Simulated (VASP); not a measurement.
Wanted: the native input for a VASP 6.6.1 run.

```
Task                   : single point
Functional             : PBE
Potentials or basis    : VASP PAW PBE potentials, release 64 (C, W_sv)
Cutoff                 : 520 eV
k mesh                 : 12 × 12 × 1
Occupations            : gaussian, width 0.1 eV
Spin                   : no spin polarisation
Dipole correction      : yes
Further INCAR settings : ALGO = Normal; EDIFF = 1e-06; NBANDS = 46
```

The structure of WC lies in POSCAR:

```
WC
1.0
    2.8470769657      0.0000000000      0.0000000000
    0.0000000000      2.9217712149      0.0000000000
    0.0000000000      0.0000000000     23.4344269872
C W
4 4
Direct
    0.5000000000      0.0000000000      0.3200419624
    0.5000000000      0.5000000000      0.4280167849
    0.5000000000      0.0000000000      0.5359916075
    0.5000000000      0.5000000000      0.6439664301
    0.0000000000      0.5000000000      0.3560335699
    0.0000000000      0.0000000000      0.4640083925
    0.0000000000      0.5000000000      0.5719832151
    0.0000000000      0.0000000000      0.6799580376
```

One way to write it, as run:

INCAR

```
SYSTEM = WC
ALGO     = Normal         ! electronic algorithm
DIPOL    = 0.5 0.5 0.500
EDIFF    = 1E-6           ! SCF threshold, eV
ENCUT    = 520            ! plane-wave cutoff, eV
GGA      = PE             ! functional
IDIPOL   = 3            
ISIF     = 2              ! what is computed and relaxed
ISMEAR   = 0              ! smearing method
LASPH    = .True.         ! aspherical terms in the spheres
LCHARG   = .True.         ! write CHGCAR
LDIPOL   = .True.       
LELF     = .True.         ! ELF
LREAL    = .False.        ! projectors in reciprocal space
LVACPOTAV= .True.       
LVHAR    = .True.       
LWAVE    = .False.        ! write WAVECAR
NBANDS   = 46             ! bands
NELM     = 100            ! most SCF steps
PREC     = Accurate       ! precision mode
SIGMA    = 0.1            ! smearing width, eV
```

KPOINTS

```
k-points
0
Gamma
  12 12 1
  0 0 0
```

Potentials or basis: VASP PAW PBE potentials, release 64 (C, W_sv).

The run is started by

```bash
$ cat potpaw_PBE.64/C/POTCAR potpaw_PBE.64/W_sv/POTCAR > POTCAR
$ mpirun -np 1 vasp_std > vasp.out
```

Results of the run:

```json
{"Largest force": "2.508 eV/Å", "Band gap on the k mesh": "zero (bands 36 and 37 overlap by 2.14 eV)"}
```

Caveat: spin-orbit coupling is left out, which moves the levels of the heavy elements.

Run time: 34 min on 1 thread of Intel Xeon 8259CL, with other jobs on the host, peak memory 0.5 GiB.
